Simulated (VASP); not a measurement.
Ti9Si, 10 atoms in the cell. The cell holds a slab with vacuum, 10 atoms: a = 4.579 Å, b = 5.384 Å, c = 20.801 Å, α = 90.00°, β = 90.00°, γ = 115.17°. 

- Program: VASP 6.6.1
- Task: single point
- Functional: PBE
- Potentials or basis: VASP PAW PBE potentials, release 64 (Ti_sv, Si)
- Cutoff: 520 eV
- k mesh: 7 × 6 × 1
- Occupations: gaussian, width 0.1 eV
- Spin: no spin polarisation
- Dipole correction: yes
- Further INCAR settings: ALGO = Normal; EDIFF = 1e-06; NBANDS = 67

Potentials or basis: VASP PAW PBE potentials, release 64 (Ti_sv, Si).

Launch:

```sh
$ cat potpaw_PBE.64/Ti_sv/POTCAR potpaw_PBE.64/Si/POTCAR > POTCAR
$ mpirun -np 1 vasp_std > vasp.out
```

Hardware: 1 thread of Intel(R) Xeon(R) 6975P-C (Granite Rapids), on a shared host.

Q: Estimate the wall time of this run.

A: Run time: 27 min on 1 thread of Intel(R) Xeon(R) 6975P-C (Granite Rapids), with other jobs on the host, peak memory 0.78 GiB. Counts: scf iterations 41, k points 22.
